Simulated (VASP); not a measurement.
# Ni in VASP: a series of runs

Runs on Ni. Level: PBE+U. Tasks: single point.

All numbers are computed with VASP 6.6.1; they aren't measurements. Logs are shortened: lines on timing, memory, paths and dates and some standing lists are left out, and cuts for length are marked.

### Step 1. The cell of the first run

The cell holds a slab with vacuum, 4 atoms: a = 2.489 Å, b = 2.489 Å, c = 19.097 Å, α = 90.00°, β = 90.00°, γ = 120.00°.

### Step 2. Single point, PBE+U

INCAR

```
SYSTEM = Ni
PREC     = Accurate       ! precision mode
ENCUT    = 520            ! plane-wave cutoff, eV
EDIFF    = 1E-6           ! SCF threshold, eV
ISMEAR   = -1             ! smearing method
SIGMA    = 0.1            ! smearing width, eV
LREAL    = .False.        ! projectors in reciprocal space
LASPH    = .True.         ! aspherical terms in the spheres
NELM     = 200            ! most SCF steps
ALGO     = Normal         ! electronic algorithm
ISIF     = 2              ! what is computed and relaxed
LWAVE    = .False.        ! write WAVECAR
LCHARG   = .False.        ! write CHGCAR
LMAXMIX  = 4              ! l up to which the mixer works
LDAU     = .True.         ! DFT+U
LDAUTYPE = 2            
LDAUL    = 2              ! shell
LDAUU    = 3              ! U, eV
LDAUJ    = 0            
LDAUPRINT= 1            
GGA      = PE             ! functional
NBANDS   = 28             ! bands
GGA_COMPAT= .False.      
NELMDL   = -8
```

KPOINTS

```
regular mesh
0
Gamma
  8 8 1
  0 0 0
```

POSCAR

```
Ni
1.0
    2.4890160000      0.0000000000      0.0000000000
   -1.2445080000      2.1555510000      0.0000000000
    0.0000000000      0.0000000000     19.0968190000
Ni
4
Direct
    0.0000000000      0.0000000000      0.3414020000
    0.3333330000      0.6666670000      0.4479500000
    0.6666670000      0.3333330000      0.5532630000
    0.0000000000      0.0000000000      0.6590170000
```

Potentials or basis: VASP PAW PBE potentials, release 64 (Ni).

Run with:

```console
> cat potpaw_PBE.64/Ni/POTCAR > POTCAR
> mpirun -np 1 vasp_std > vasp.out
```

OUTCAR:

```text
SYSTEM = Ni
   PREC = Accurate
   ENCUT = 520
   EDIFF = 1E-6
   ISMEAR = -1
   LREAL = .False.
   LASPH = .True.
   NELM = 200
   ISIF = 2
   GGA = PE
   NELMDL = -8

 ion  position               nearest neighbor table
   1  0.000  0.000  0.341-   2 2.49   2 2.49   2 2.49
   2  0.333  0.667  0.448-   3 2.47   3 2.47   3 2.47   1 2.49   1 2.49   1 2.49
   3  0.667  0.333  0.553-   2 2.47   2 2.47   2 2.47   4 2.48   4 2.48   4 2.48
   4  0.000  0.000  0.659-   3 2.48   3 2.48   3 2.48

  LATTYP: Found a hexagonal cell.
 ALAT       =     2.4890160000
 C/A-ratio  =     7.6724372202

  Lattice vectors:

 A1 = (   2.4890160000,   0.0000000000,   0.0000000000)
 A2 = (  -1.2445080000,   2.1555510000,   0.0000000000)
 A3 = (   0.0000000000,   0.0000000000,  19.0968190000)

Analysis of symmetry for initial positions (statically):
=====================================================================
 Subroutine PRICEL returns:
 Original cell was already a primitive cell.

 Routine SETGRP: Setting up the symmetry group for a
 hexagonal supercell.

 Subroutine GETGRP returns: Found  6 space group operations
 (whereof  6 operations were pure point group operations)
 out of a pool of 24 trial point group operations.

The static configuration has the point symmetry C_3v.

Analysis of symmetry for dynamics (positions and initial velocities):
=====================================================================
 Subroutine PRICEL returns:
 Original cell was already a primitive cell.

 Routine SETGRP: Setting up the symmetry group for a
 hexagonal supercell.

 Subroutine GETGRP returns: Found  6 space group operations
 (whereof  6 operations were pure point group operations)
 out of a pool of 24 trial point group operations.

The dynamic configuration has the point symmetry C_3v.

 Subroutine INISYM returns: Found  6 space group operations
 (whereof  6 operations are pure point group operations),
 and found     1 'primitive' translations

----------------------------------------------------------------------------------------

                                     Primitive cell

  volume of cell :     102.4583

  direct lattice vectors                    reciprocal lattice vectors
     2.489016000  0.000000000  0.000000000     0.401765196  0.231959253  0.000000000
    -1.244508000  2.155551000  0.000000000     0.000000000  0.463918506  0.000000000
     0.000000000  0.000000000 19.096819000     0.000000000  0.000000000  0.052364742

  length of vectors
     2.489016000  2.489015925 19.096819000     0.463918492  0.463918506  0.052364742

  position of ions in fractional coordinates (direct lattice)
     0.000000000  0.000000000  0.341402000
     0.333333000  0.666667000  0.447950000
     0.666667000  0.333333000  0.553263000
     0.000000000  0.000000000  0.659017000

  ion indices of the primitive-cell ions
   primitive index   ion index
                 1           1
                 2           2
                 3           3
                 4           4

----------------------------------------------------------------------------------------

 KPOINTS: regular mesh

Automatic generation of k-mesh.
 Grid dimensions read from file:
 generate k-points for:    8    8    1

 Generating k-lattice:

  Cartesian coordinates                     Fractional coordinates (reciprocal lattice)
     0.050220649  0.028994907  0.000000000     0.125000000  0.000000000  0.000000000
     0.000000000  0.057989813  0.000000000     0.000000000  0.125000000  0.000000000
     0.000000000  0.000000000  0.052364742     0.000000000  0.000000000  1.000000000

  Length of vectors
     0.057989812  0.057989813  0.052364742

  Shift w.r.t. Gamma in fractional coordinates (k-lattice)
     0.000000000  0.000000000  0.000000000

 Subroutine IBZKPT returns following result:
 ===========================================

 Found     10 irreducible k-points:

 Following reciprocal coordinates:
            Coordinates               Weight
  0.000000  0.000000  0.000000      1.000000
  0.125000  0.000000  0.000000      6.000000
  0.250000  0.000000  0.000000      6.000000
  0.375000  0.000000  0.000000      6.000000
  0.500000  0.000000  0.000000      3.000000
  0.125000  0.125000  0.000000      6.000000
  0.250000  0.125000  0.000000     12.000000
  0.375000  0.125000  0.000000     12.000000
  0.250000  0.250000  0.000000      6.000000
  0.375000  0.250000  0.000000      6.000000
   k-points           NKPTS =     10   k-points in BZ     NKDIM =     10   number of bands    NBANDS=     28
   number of dos      NEDOS =    301   number of ions     NIONS =      4
   total plane-waves  NPLWV =  57600
   dimension x,y,z NGX =    20 NGY =   20 NGZ =  144
   dimension x,y,z NGXF=    40 NGYF=   40 NGZF=  288
   ions per type =               4
   NGX,Y,Z   is equivalent  to a cutoff of  13.36, 13.36, 12.54 a.u.
   NGXF,Y,Z  is equivalent  to a cutoff of  26.72, 26.72, 25.07 a.u.
 SYSTEM =  Ni
   PREC   = accura    normal or accurate (medium, high low for compatibility)
   ISTART =      0    job   : 0-new  1-cont  2-samecut
   ICHARG =      2    charge: 1-file 2-atom 10-const
   ISPIN  =      1    spin polarized calculation?
   LNONCOLLINEAR =      F non collinear calculations
   LSORBIT =      F    spin-orbit coupling
   LASPH  =      T    aspherical Exc in radial PAW
   ENCUT  =  520.0 eV  38.22 Ry    6.18 a.u.   4.63  4.63 35.51*2*pi/ulx,y,z
   NELM   =    200;   NELMIN=  2; NELMDL= -8     # of ELM steps
   EDIFF  = 0.1E-05   stopping-criterion for ELM
   LREAL  =      F    real-space projection
   EDIFFG = 0.1E-04   stopping-criterion for IOM
   NSW    =      0    number of steps for IOM
   IBRION =     -1    ionic relax: 0-MD 1-quasi-New 2-CG
   NFREE  =      0    steps in history (QN), initial steepest desc. (CG)
   ISIF   =      2    stress and relaxation
   ISYM   =      2    0-nonsym 1-usesym 2-fastsym
   POTIM  = 0.5000    time-step for ionic-motion
   TEBEG  =    0.0;   TEEND  =   0.0 temperature during run
   PSTRESS=    0.0 pullay stress
   NELECT =      40.0000    total number of electrons
   NUPDOWN=      -1.0000    fix difference up-down
   EMIN   =  10.00;   EMAX   =-10.00  energy-range for DOS
   EFERMI =   0.00;   METHOD = LEGACY
   ISMEAR =    -1;   SIGMA  =   0.10  broadening in eV -4-tet -1-fermi 0-gaus
   EFERMI_NEDOS =   21; number of points for ismear=-14 and -15
   IALGO  =     38    algorithm
   IMIX   =      4    mixing-type and parameters
     AMIX     =   0.40;   BMIX     =  1.00
     AMIX_MAG =   1.60;   BMIX_MAG =  1.00
  volume/ion in A,a.u.               =      25.61       172.86
  Fermi-wavevector in a.u.,A,eV,Ry     =   1.196499  2.261056 19.478248  1.431611
  Thomas-Fermi vector in A             =   2.332438
   LORBIT       =      0    0 simple, 1 ext, 2 COOP (PROOUT), +10 PAW based schemes
 LDA+U is selected, type is set to LDAUTYPE =  2
   angular momentum for each species LDAUL =     2
   U (eV)           for each species LDAUU =   3.0
   J (eV)           for each species LDAUJ =   0.0
   GGA     = PE    functional components
   LHFCALC =     F    Hartree Fock is set to
   AEXX    =    0.0000 exact exchange contribution
   IVDW    =     0    specifies the selected vdW correction
   LEPSILON=     F    determine dielectric tensor
   LRPA    =     F    only Hartree local field effects (RPA)
 non-spin polarized calculation
  energy-cutoff  :      520.00
  volume of cell :      102.46
 maximum number of plane-waves:      2788
 NGX is ok and might be reduce to    20
   NGX =  9   NGY =  9   NGZ = 71

atom =   1  type =  1  l = 2

 onsite density matrix

spin component  1

  0.8106  0.0000  0.0000  0.0215  0.0000
  0.0000  0.8910 -0.0000  0.0000  0.0215
  0.0000 -0.0000  0.8445  0.0000 -0.0000
  0.0215  0.0000  0.0000  0.8910  0.0000
  0.0000  0.0215 -0.0000  0.0000  0.8106

spin component  2

  0.8106  0.0000  0.0000  0.0215  0.0000
  0.0000  0.8910 -0.0000  0.0000  0.0215
  0.0000 -0.0000  0.8445  0.0000 -0.0000
  0.0215  0.0000  0.0000  0.8910  0.0000
  0.0000  0.0215 -0.0000  0.0000  0.8106
[... 100 lines left out ...]
 occupancies and eigenvectors

  o =  0.8057  v =  0.0000 -0.2533  0.0000  0.0000  0.9674  0.0000  0.0000  0.0000  0.0000  0.0000      0.0000  0.0000  0.0000  0.0000  0.0000  0.0000  0.0000  0.0000  0.0000  0.0000
  o =  0.8057  v =  0.0000  0.0000  0.0000  0.0000  0.0000  0.0000 -0.2533  0.0000  0.0000  0.9674      0.0000  0.0000  0.0000  0.0000  0.0000  0.0000  0.0000  0.0000  0.0000  0.0000
  o =  0.8057  v =  0.0000  0.0000  0.0000  0.0000  0.0000 -0.9674  0.0000  0.0000  0.2533 -0.0000      0.0000  0.0000  0.0000  0.0000  0.0000  0.0000  0.0000  0.0000  0.0000  0.0000
  o =  0.8057  v = -0.9674  0.0000  0.0000  0.2533 -0.0000  0.0000  0.0000  0.0000  0.0000  0.0000      0.0000  0.0000  0.0000  0.0000  0.0000  0.0000  0.0000  0.0000  0.0000  0.0000
  o =  0.8453  v =  0.0000 -0.0000 -1.0000  0.0000  0.0000  0.0000  0.0000  0.0000  0.0000  0.0000      0.0000  0.0000  0.0000  0.0000  0.0000  0.0000  0.0000  0.0000  0.0000  0.0000
  o =  0.8453  v =  0.0000  0.0000  0.0000  0.0000  0.0000  0.0000 -0.0000 -1.0000  0.0000  0.0000      0.0000  0.0000  0.0000  0.0000  0.0000  0.0000  0.0000  0.0000  0.0000  0.0000
  o =  0.8958  v =  0.0000  0.9674 -0.0000  0.0000  0.2533  0.0000  0.0000  0.0000  0.0000  0.0000      0.0000  0.0000  0.0000  0.0000  0.0000  0.0000  0.0000  0.0000  0.0000  0.0000
  o =  0.8958  v =  0.0000  0.0000  0.0000  0.0000  0.0000  0.0000  0.9674 -0.0000  0.0000  0.2533      0.0000  0.0000  0.0000  0.0000  0.0000  0.0000  0.0000  0.0000  0.0000  0.0000
  o =  0.8958  v =  0.2533  0.0000  0.0000  0.9674 -0.0000  0.0000  0.0000  0.0000  0.0000  0.0000      0.0000  0.0000  0.0000  0.0000  0.0000  0.0000  0.0000  0.0000  0.0000  0.0000
  o =  0.8958  v =  0.0000  0.0000  0.0000  0.0000  0.0000  0.2533  0.0000  0.0000  0.9674 -0.0000      0.0000  0.0000  0.0000  0.0000  0.0000  0.0000  0.0000  0.0000  0.0000  0.0000

 number of electron      40.0000006 magnetization

 Free energy of the ion-electron system (eV)
  ---------------------------------------------------
  ext. energy  EPLUGINS =         0.00000000
  ---------------------------------------------------
  free energy    TOTEN  =       -12.59168886 eV

  energy without entropy =      -12.25161673  energy(sigma->0) =      -12.42165279

 E-fermi :   0.8007     XC(G=0):  -6.5558

 val. band max:        0.7821215955   @ k =   0.2500   0.2500   0.0000
 cond. band min:       0.8242523654   @ k =   0.3750   0.0000   0.0000
 fundamental gap:      0.0421307700
 Fermi energy:         0.8007153176

 k-point     1 :       0.0000    0.0000    0.0000
  band No.  band energies     occupation
      1      -6.9695      2.00000
      2      -5.6418      2.00000
      3      -4.1289      2.00000
      4      -3.5236      2.00000
      5      -1.1548      2.00000
      6      -1.1548      2.00000
[... 20 lines left out ...]
     27       5.9219      0.00000
[... 257 lines left out ...]
      6      -1.9324      2.00000
[... 20 lines left out ...]
     27       9.4418      0.00000
     28       9.8176      0.00000

------------------------ aborting loop because EDIFF is reached ----------------------------------------

  FORCE on cell =-STRESS in cart. coord.  units (eV):
  Direction    XX          YY          ZZ          XY          YZ          ZX
  --------------------------------------------------------------------------------------
  -------------------------------------------------------------------------------------
  Total       -3.4227616     -3.4227613     -1.7780982      0.0000000      0.0000000      0.0000000
  in kB      -53.5229701    -53.5229658    -27.8047702      0.0000000      0.0000000      0.0000000
  external PRESSURE =     -44.9502353 kB  Pullay stress =       0.0000000 kB

 VOLUME and BASIS-vectors are now :
 -----------------------------------------------------------------------------
  energy-cutoff  :      520.00
  volume of cell :      102.46
      direct lattice vectors                 reciprocal lattice vectors
     2.489016000  0.000000000  0.000000000     0.401765196  0.231959253  0.000000000
    -1.244508000  2.155551000  0.000000000     0.000000000  0.463918506  0.000000000
     0.000000000  0.000000000 19.096819000     0.000000000  0.000000000  0.052364742

 POSITION                                       TOTAL-FORCE (eV/Angst)
 -----------------------------------------------------------------------------------
      0.00000      0.00000      6.51969         0.000000      0.000000      0.345553
     -0.00000      1.43703      8.55442        -0.000000     -0.000000     -0.095707
      1.24451      0.71852     10.56556        -0.000000     -0.000000      0.032566
      0.00000      0.00000     12.58513        -0.000000      0.000000     -0.282412
 -----------------------------------------------------------------------------------
    total drift:                                0.000000      0.000000      0.000795

  FREE ENERGIE OF THE ION-ELECTRON SYSTEM (eV)
  ---------------------------------------------------
  free  energy   TOTEN  =       -12.5916888593 eV

  energy  without entropy=      -12.2516167280  energy(sigma->0) =      -12.42165279
```

Wall time 65 s (1 thread of Intel Xeon Platinum 8375C at 2.90GHz (Ice Lake), shared host); peak memory 0.22 GiB.

Results:

```
Free energy            : -12.5917 eV
Largest force          : 0.346 eV/Å
Band gap on the k mesh : zero (bands 20 and 21 overlap by 0.70 eV)
```

Forces in eV/Å, atoms in the order of the input:
```
Ni   0.000  0.000  0.346
Ni   0.000  0.000 -0.096
Ni   0.000  0.000  0.033
Ni   0.000  0.000 -0.282
```

Levels at points of the mesh, in eV from the Fermi level:
```tsv
k point	band 18	band 19	band 20	band 21	band 22	band 23
(0.00, 0.00, 0.00)	-0.74	-0.74	-0.36	-0.36	-0.12	-0.12
(0.50, 0.00, 0.00)	0.04	0.17	0.20	1.33	2.52	3.19
```

Eigenvalues of the final occupation matrices:
```csv
site,spin,trace,eigenvalues
site 1 d,1,4.25,0.81 0.81 0.84 0.90 0.90
site 1 d,2,4.25,0.81 0.81 0.84 0.90 0.90
site 2 d,1,4.25,0.82 0.82 0.82 0.89 0.89
site 2 d,2,4.25,0.82 0.82 0.82 0.89 0.89
site 3 d,1,4.25,0.82 0.82 0.82 0.89 0.89
site 3 d,2,4.25,0.82 0.82 0.82 0.89 0.89
site 4 d,1,4.25,0.81 0.81 0.85 0.90 0.90
site 4 d,2,4.25,0.81 0.81 0.85 0.90 0.90
```

Caveat: the k points lie up to 0.36 Å⁻¹ apart, too coarse for converged energies and pressures of a metal; the run has no spin polarisation; U without spin polarisation on a metal has little footing; the U is typed as a test and isn't derived for this compound.

### Step 3. Single point, PBE+U

INCAR

```
PREC = Accurate
ENCUT = 520
EDIFF = 1E-6
ISMEAR = -1
SIGMA = 0.1
LREAL = F
LASPH = T
NELM = 200
ALGO = Normal
ISIF = 2
LWAVE = F
LCHARG = F
LMAXMIX = 4
LDAU = T
LDAUTYPE = 2
LDAUL = 2
LDAUU = 3
LDAUJ = 0
LDAUPRINT = 1
GGA = PE
NBANDS = 28
GGA_COMPAT = F
NELMDL = -8
```

KPOINTS

```
Automatic mesh
0
Gamma
  8 8 1
```

POSCAR is that of step 2.

Potentials or basis: VASP PAW PBE potentials, release 64 (Ni).

Run with:

```console
> cat potpaw_PBE.64/Ni/POTCAR > POTCAR
> mpirun -np 1 vasp_std > vasp.out
```

It took 64 s on 1 thread of Intel Xeon Platinum 8375C at 2.90GHz (Ice Lake), shared host; peak memory 0.22 GiB.

The run converged. Its results:

```yaml
Free_energy: -12.5917 eV
Largest_force: 0.346 eV/Å
Band_gap_on_the_k_mesh: zero (bands 20 and 21 overlap by 0.70 eV)
```

Forces in eV/Å, atoms in the order of the input:
```
Ni   0.000  0.000  0.346
Ni   0.000  0.000 -0.096
Ni   0.000  0.000  0.033
Ni   0.000  0.000 -0.282
```

Levels at points of the mesh, in eV from the Fermi level:
```tsv
k point	band 18	band 19	band 20	band 21	band 22	band 23
(0.00, 0.00, 0.00)	-0.74	-0.74	-0.36	-0.36	-0.12	-0.12
(0.50, 0.00, 0.00)	0.04	0.17	0.20	1.33	2.52	3.19
```

Eigenvalues of the final occupation matrices:
| site | spin | trace | eigenvalues |
| --- | --- | --- | --- |
| site 1 d | 1 | 4.25 | 0.81 0.81 0.84 0.90 0.90 |
| site 1 d | 2 | 4.25 | 0.81 0.81 0.84 0.90 0.90 |
| site 2 d | 1 | 4.25 | 0.82 0.82 0.82 0.89 0.89 |
| site 2 d | 2 | 4.25 | 0.82 0.82 0.82 0.89 0.89 |
| site 3 d | 1 | 4.25 | 0.82 0.82 0.82 0.89 0.89 |
| site 3 d | 2 | 4.25 | 0.82 0.82 0.82 0.89 0.89 |
| site 4 d | 1 | 4.25 | 0.81 0.81 0.85 0.90 0.90 |
| site 4 d | 2 | 4.25 | 0.81 0.81 0.85 0.90 0.90 |

Caveat: the k points lie up to 0.36 Å⁻¹ apart, too coarse for converged energies and pressures of a metal; the run has no spin polarisation; U without spin polarisation on a metal has little footing; the U is typed as a test and isn't derived for this compound.
